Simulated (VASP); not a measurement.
# FeO (R-3m) in VASP: notebook

Aim: see how the results for FeO move with the level of theory and the settings. Levels: PBE, HSE06. Tasks: single point.

All numbers are computed with VASP 6.6.1; they aren't measurements. Logs are shortened: lines on timing, memory, paths and dates and some standing lists are left out, and cuts for length are marked.

## (1) The cell of the first run

It takes space group R-3m (No. 166, trigonal). Conventional cell: a = 3.038 Å, b = 3.038 Å, c = 7.559 Å, α = 90.00°, β = 90.00°, γ = 120.00°. Within 2.9 Å of Fe (site symmetry -3m) lie 6 O at 2.16 Å. Within 2.9 Å of O (site symmetry -3m) lie 6 Fe at 2.16 Å.

## (2) Single point, PBE, collinear spin, ferromagnetic start

Input file INCAR:

```
PREC = Accurate
ENCUT = 700
EDIFF = 1E-6
ISMEAR = 0
SIGMA = 0.05
LREAL = F
LASPH = T
NELM = 200
ALGO = Normal
ISIF = 2
LWAVE = F
LCHARG = T
ISPIN = 2
MAGMOM = 3 0
LORBIT = 11
LMAXMIX = 4
GGA = PE
LELF = T
LVHAR = T
NBANDS = 22
GGA_COMPAT = F
```

Input file KPOINTS:

```
regular mesh
0
Gamma
  11 11 11
```

Input file POSCAR:

```
FeO
1.0
    1.5188209023      0.8768916568      2.5195772846
   -1.5188209023      0.8768916568      2.5195772846
    0.0000000000     -1.7537833136      2.5195772846
Fe O
1 1
Direct
    0.0000000000      0.0000000000      0.0000000000
    0.5000000000      0.5000000000      0.5000000000
```

Potentials or basis: VASP PAW PBE potentials, release 64 (Fe_sv, O).

Started as:

```
> cat potpaw_PBE.64/Fe_sv/POTCAR potpaw_PBE.64/O/POTCAR > POTCAR
> mpirun -np 1 vasp_std > vasp.out
```

OUTCAR:

```text
PREC = Accurate
   ENCUT = 700
   EDIFF = 1E-6
   ISMEAR = 0
   LREAL = F
   LASPH = T
   NELM = 200
   ISIF = 2
   ISPIN = 2
   LORBIT = 11
   GGA = PE

 ion  position               nearest neighbor table
   1  0.000  0.000  0.000-   2 2.16   2 2.16   2 2.16   2 2.16   2 2.16   2 2.16
   2  0.500  0.500  0.500-   1 2.16   1 2.16   1 2.16   1 2.16   1 2.16   1 2.16

  LATTYP: Found a trigonal (rhomboedric) cell.
 ALAT       =     3.0698575869
 COS(alpha) =     0.5104391626

  Lattice vectors:

 A1 = (   1.5188209023,   0.8768916568,   2.5195772846)
 A2 = (  -1.5188209023,   0.8768916568,   2.5195772846)
 A3 = (   0.0000000000,  -1.7537833136,   2.5195772846)

Analysis of symmetry for initial positions (statically):
=====================================================================
 Subroutine PRICEL returns:
 Original cell was already a primitive cell.

 Routine SETGRP: Setting up the symmetry group for a
 trigonal (rhombohedral) supercell.

 Subroutine GETGRP returns: Found 12 space group operations
 (whereof 12 operations were pure point group operations)
 out of a pool of 12 trial point group operations.

The static configuration has the point symmetry D_3d.

Analysis of symmetry for dynamics (positions and initial velocities):
=====================================================================
 Subroutine PRICEL returns:
 Original cell was already a primitive cell.

 Routine SETGRP: Setting up the symmetry group for a
 trigonal (rhombohedral) supercell.

 Subroutine GETGRP returns: Found 12 space group operations
 (whereof 12 operations were pure point group operations)
 out of a pool of 12 trial point group operations.

The dynamic configuration has the point symmetry D_3d.

Analysis of structural, dynamic, and magnetic symmetry:
=====================================================================
 Subroutine PRICEL returns:
 Original cell was already a primitive cell.

 Routine SETGRP: Setting up the symmetry group for a
 trigonal (rhombohedral) supercell.

 Subroutine GETGRP returns: Found 12 space group operations
 (whereof 12 operations were pure point group operations)
 out of a pool of 12 trial point group operations.

The overall configuration has the point symmetry D_3d.

 Subroutine INISYM returns: Found 12 space group operations
 (whereof 12 operations are pure point group operations),
 and found     1 'primitive' translations

----------------------------------------------------------------------------------------

                                     Primitive cell

  volume of cell :      20.1341

  direct lattice vectors                    reciprocal lattice vectors
     1.518820902  0.876891657  2.519577285     0.329202738  0.190065290  0.132297324
    -1.518820902  0.876891657  2.519577285    -0.329202738  0.190065290  0.132297324
     0.000000000 -1.753783314  2.519577285     0.000000000 -0.380130579  0.132297324

  length of vectors
     3.069857587  3.069857587  3.069857587     0.402494521  0.402494521  0.402494521

  position of ions in fractional coordinates (direct lattice)
     0.000000000  0.000000000  0.000000000
     0.500000000  0.500000000  0.500000000

  ion indices of the primitive-cell ions
   primitive index   ion index
                 1           1
                 2           2

----------------------------------------------------------------------------------------

 KPOINTS: regular mesh

Automatic generation of k-mesh.
 Grid dimensions read from file:
 generate k-points for:   11   11   11

 Generating k-lattice:

  Cartesian coordinates                     Fractional coordinates (reciprocal lattice)
     0.029927522  0.017278663  0.012027029     0.090909091 -0.000000000  0.000000000
    -0.029927522  0.017278663  0.012027029    -0.000000000  0.090909091  0.000000000
     0.000000000 -0.034557325  0.012027029     0.000000000  0.000000000  0.090909091

  Length of vectors
     0.036590411  0.036590411  0.036590411

  Shift w.r.t. Gamma in fractional coordinates (k-lattice)
     0.000000000  0.000000000  0.000000000

 Subroutine IBZKPT returns following result:
 ===========================================

 Found    146 irreducible k-points:

 Following reciprocal coordinates:
            Coordinates               Weight
  0.000000  0.000000  0.000000      1.000000
  0.090909  0.000000 -0.000000      6.000000
  0.181818  0.000000 -0.000000      6.000000
  0.272727  0.000000  0.000000      6.000000
  0.363636  0.000000  0.000000      6.000000
  0.454545  0.000000 -0.000000      6.000000
[... 16 lines left out ...]
 -0.272727  0.181818  0.000000     12.000000
 -0.181818  0.181818  0.000000      6.000000
 [... further k-points ...]
   k-points           NKPTS =    146   k-points in BZ     NKDIM =    146   number of bands    NBANDS=     22
   number of dos      NEDOS =    301   number of ions     NIONS =      2
   total plane-waves  NPLWV =  21952
   dimension x,y,z NGX =    28 NGY =   28 NGZ =   28
   dimension x,y,z NGXF=    56 NGYF=   56 NGZF=   56
   ions per type =               1   1
   NGX,Y,Z   is equivalent  to a cutoff of  15.16, 15.16, 15.16 a.u.
   NGXF,Y,Z  is equivalent  to a cutoff of  30.33, 30.33, 30.33 a.u.
 SYSTEM =  unknown system
   PREC   = accura    normal or accurate (medium, high low for compatibility)
   ISTART =      0    job   : 0-new  1-cont  2-samecut
   ICHARG =      2    charge: 1-file 2-atom 10-const
   ISPIN  =      2    spin polarized calculation?
   LNONCOLLINEAR =      F non collinear calculations
   LSORBIT =      F    spin-orbit coupling
   LASPH  =      T    aspherical Exc in radial PAW
   ENCUT  =  700.0 eV  51.45 Ry    7.17 a.u.   6.62  6.62  6.62*2*pi/ulx,y,z
   NELM   =    200;   NELMIN=  2; NELMDL= -5     # of ELM steps
   EDIFF  = 0.1E-05   stopping-criterion for ELM
   LREAL  =      F    real-space projection
   EDIFFG = 0.1E-04   stopping-criterion for IOM
   NSW    =      0    number of steps for IOM
   IBRION =     -1    ionic relax: 0-MD 1-quasi-New 2-CG
   NFREE  =      0    steps in history (QN), initial steepest desc. (CG)
   ISIF   =      2    stress and relaxation
   ISYM   =      2    0-nonsym 1-usesym 2-fastsym
   POTIM  = 0.5000    time-step for ionic-motion
   TEBEG  =    0.0;   TEEND  =   0.0 temperature during run
   PSTRESS=    0.0 pullay stress
   NELECT =      22.0000    total number of electrons
   NUPDOWN=      -1.0000    fix difference up-down
   EMIN   =  10.00;   EMAX   =-10.00  energy-range for DOS
   EFERMI =   0.00;   METHOD = LEGACY
   ISMEAR =     0;   SIGMA  =   0.05  broadening in eV -4-tet -1-fermi 0-gaus
   EFERMI_NEDOS =   21; number of points for ismear=-14 and -15
   IALGO  =     38    algorithm
   IMIX   =      4    mixing-type and parameters
     AMIX     =   0.40;   BMIX     =  1.00
     AMIX_MAG =   1.60;   BMIX_MAG =  1.00
  volume/ion in A,a.u.               =      10.07        67.94
  Fermi-wavevector in a.u.,A,eV,Ry     =   1.686185  3.186428 38.684359  2.843220
  Thomas-Fermi vector in A             =   2.768895
   LORBIT       =     11    0 simple, 1 ext, 2 COOP (PROOUT), +10 PAW based schemes
   GGA     = PE    functional components
   LHFCALC =     F    Hartree Fock is set to
   AEXX    =    0.0000 exact exchange contribution
   IVDW    =     0    specifies the selected vdW correction
   LEPSILON=     F    determine dielectric tensor
   LRPA    =     F    only Hartree local field effects (RPA)
 spin polarized calculation
 Gauss-broadening in eV      SIGMA  =   0.05
  energy-cutoff  :      700.00
  volume of cell :       20.13
 maximum number of plane-waves:       875
   NGX = 13   NGY = 13   NGZ = 13

 number of electron      21.9999992 magnetization       4.0011216

 Free energy of the ion-electron system (eV)
  ---------------------------------------------------
  ext. energy  EPLUGINS =         0.00000000
  ---------------------------------------------------
  free energy    TOTEN  =       -15.03855868 eV

  energy without entropy =      -15.03655965  energy(sigma->0) =      -15.03755916

 E-fermi :   9.7390     XC(G=0): -12.4965

 val. band max:        9.7346331215   @ k =   0.2727   0.0909   0.0909
 cond. band min:       9.7467614483   @ k =   0.2727   0.1818   0.1818
 fundamental gap:      0.0121283269
 Fermi energy:         9.7389696057

 spin component 1

 k-point     1 :       0.0000    0.0000    0.0000
  band No.  band energies     occupation
      1     -80.1871      1.00000
      2     -46.2222      1.00000
      3     -46.2093      1.00000
      4     -46.2093      1.00000
      5     -11.0048      1.00000
      6       5.8144      1.00000
[... 14 lines left out ...]
     21      30.2951      0.00000
     22      33.2920      0.00000

 k-point     2 :       0.0909    0.0000   -0.0000
  band No.  band energies     occupation
      1     -80.1867      1.00000
      2     -46.2231      1.00000
      3     -46.2130      1.00000
      4     -46.2099      1.00000
      5     -10.9233      1.00000
      6       5.0047      1.00000
[... 14 lines left out ...]
     21      31.2739      0.00000
     22      34.5454      0.00000

 k-point     3 :       0.1818    0.0000   -0.0000
  band No.  band energies     occupation
      1     -80.1855      1.00000
      2     -46.2282      1.00000
      3     -46.2202      1.00000
      4     -46.2114      1.00000
      5     -10.6967      1.00000
      6       3.7673      1.00000
[... 14 lines left out ...]
     21      33.5523      0.00000
     22      36.5804      0.00000
[... 476 lines left out ...]
 k-point    23 :      -0.2727    0.1818    0.0000
  band No.  band energies     occupation
      1     -80.1823      1.00000
      2     -46.2475      1.00000
      3     -46.2320      1.00000
      4     -46.2206      1.00000
      5     -10.0437      1.00000
      6       1.9032      1.00000
[... 14 lines left out ...]
     21      36.1201      0.00000
     22      37.6655      0.00000

 k-point    24 :      -0.1818    0.1818    0.0000
  band No.  band energies     occupation
      1     -80.1835      1.00000
      2     -46.2384      1.00000
      3     -46.2290      1.00000
      4     -46.2174      1.00000
      5     -10.3007      1.00000
      6       2.4542      1.00000
[... 14 lines left out ...]
     21      36.1130      0.00000
     22      37.8083      0.00000

 [... further k-points ...]

 spin component 2

 k-point     1 :       0.0000    0.0000    0.0000
  band No.  band energies     occupation
      1     -76.0226      1.00000
      2     -42.1427      1.00000
      3     -42.1427      1.00000
      4     -42.1413      1.00000
      5     -10.4828      1.00000
      6       6.3560      1.00000
[... 14 lines left out ...]
     21      31.8876      0.00000
     22      34.4115      0.00000

 k-point     2 :       0.0909    0.0000   -0.0000
  band No.  band energies     occupation
      1     -76.0221      1.00000
      2     -42.1478      1.00000
      3     -42.1434      1.00000
      4     -42.1419      1.00000
      5     -10.3999      1.00000
      6       5.8096      1.00000
[... 14 lines left out ...]
     21      32.6579      0.00000
     22      35.7915      0.00000

 k-point     3 :       0.1818    0.0000   -0.0000
  band No.  band energies     occupation
      1     -76.0208      1.00000
      2     -42.1617      1.00000
      3     -42.1452      1.00000
      4     -42.1436      1.00000
      5     -10.1694      1.00000
      6       4.5698      1.00000
[... 14 lines left out ...]
     21      34.5610      0.00000
     22      37.8400      0.00000
[... 476 lines left out ...]
 k-point    23 :      -0.2727    0.1818    0.0000
  band No.  band energies     occupation
      1     -76.0169      1.00000
      2     -42.1901      1.00000
      3     -42.1625      1.00000
      4     -42.1481      1.00000
      5      -9.4990      1.00000
      6       2.7232      1.00000
[... 14 lines left out ...]
     21      36.7279      0.00000
     22      38.4459      0.00000

 k-point    24 :      -0.1818    0.1818    0.0000
  band No.  band energies     occupation
      1     -76.0184      1.00000
      2     -42.1793      1.00000
      3     -42.1569      1.00000
      4     -42.1453      1.00000
      5      -9.7637      1.00000
      6       3.3139      1.00000
[... 14 lines left out ...]
     21      36.9347      0.00000
     22      38.5265      0.00000

 [... further k-points ...]
[... 5 lines left out ...]
  --------------------------------------------------------------------------------------
  -------------------------------------------------------------------------------------
  Total       -0.2628694     -0.2628694     -0.3675676      0.0000000     -0.0000000      0.0000000
  in kB      -20.9179563    -20.9179563    -29.2493592      0.0000000     -0.0000000      0.0000000
  external PRESSURE =     -23.6950906 kB  Pullay stress =       0.0000000 kB

 VOLUME and BASIS-vectors are now :
 -----------------------------------------------------------------------------
  energy-cutoff  :      700.00
  volume of cell :       20.13
      direct lattice vectors                 reciprocal lattice vectors
     1.518820902  0.876891657  2.519577285     0.329202738  0.190065290  0.132297324
    -1.518820902  0.876891657  2.519577285    -0.329202738  0.190065290  0.132297324
     0.000000000 -1.753783314  2.519577285     0.000000000 -0.380130579  0.132297324

 POSITION                                       TOTAL-FORCE (eV/Angst)
 -----------------------------------------------------------------------------------
      0.00000      0.00000      0.00000         0.000000     -0.000000      0.000000
      0.00000      0.00000      3.77937        -0.000000      0.000000     -0.000000
 -----------------------------------------------------------------------------------
    total drift:                                0.000000      0.000000      0.000000

  FREE ENERGIE OF THE ION-ELECTRON SYSTEM (eV)
  ---------------------------------------------------
  free  energy   TOTEN  =       -15.0385586775 eV

  energy  without entropy=      -15.0365596502  energy(sigma->0) =      -15.03755916

 total charge

# of ion       s       p       d       tot
------------------------------------------
    1        2.102   5.998   5.514  13.614
    2        1.552   3.439   0.000   4.991
--------------------------------------------------
tot          3.654   9.437   5.514  18.605

 magnetization (x)

# of ion       s       p       d       tot
------------------------------------------
    1        0.015   0.010   3.453   3.479
    2        0.030   0.265   0.000   0.295
--------------------------------------------------
tot          0.045   0.275   3.453   3.774
```

Run time: 3.1 min. Hardware: 1 thread of AMD EPYC 7R43 (Zen 3), shared host; peak memory 0.24 GiB.

Results:

| Property | Result |
| --- | --- |
| Free energy | -15.0386 eV |
| Pressure | -2.4 GPa |
| Band gap on the k mesh | zero (filled and empty bands overlap) |
| Net moment | 4.00 μB per cell |
| Site moments | Fe +3.48; O +0.29 μB |
| Valence electrons inside the program's atomic spheres | Fe 13.61; O 4.99 |

Levels at points of the mesh, in eV from the Fermi level:
Spin up:
| k point | band 10 | band 11 | band 12 | band 13 | band 14 | band 15 | band 16 | band 17 |
| --- | --- | --- | --- | --- | --- | --- | --- | --- |
| (0.00, 0.00, 0.00) | -3.82 | -3.82 | -3.68 | -3.68 | -0.02 | 15.22 | 16.63 | 17.04 |
Spin down:
| k point | band 5 | band 6 | band 7 | band 8 | band 9 | band 10 | band 11 | band 12 | band 13 | band 14 |
| --- | --- | --- | --- | --- | --- | --- | --- | --- | --- | --- |
| (0.00, 0.00, 0.00) | -20.22 | -3.38 | -3.28 | -3.28 | -0.79 | -0.71 | -0.71 | 0.22 | 0.22 | 0.78 |

Caveat: a cell with one magnetic atom can't hold antiferromagnetic order, which such compounds often take; semilocal functionals often make such compounds metallic where correlation or magnetic order opens a gap, which also shifts bond lengths. With open d or f shells a metallic result of PBE can be an artefact of self-interaction; +U or a hybrid may open a gap.

[end of part 1 of 2]

The gap in the log of VASP goes by the Fermi energy; the results here count the filled bands.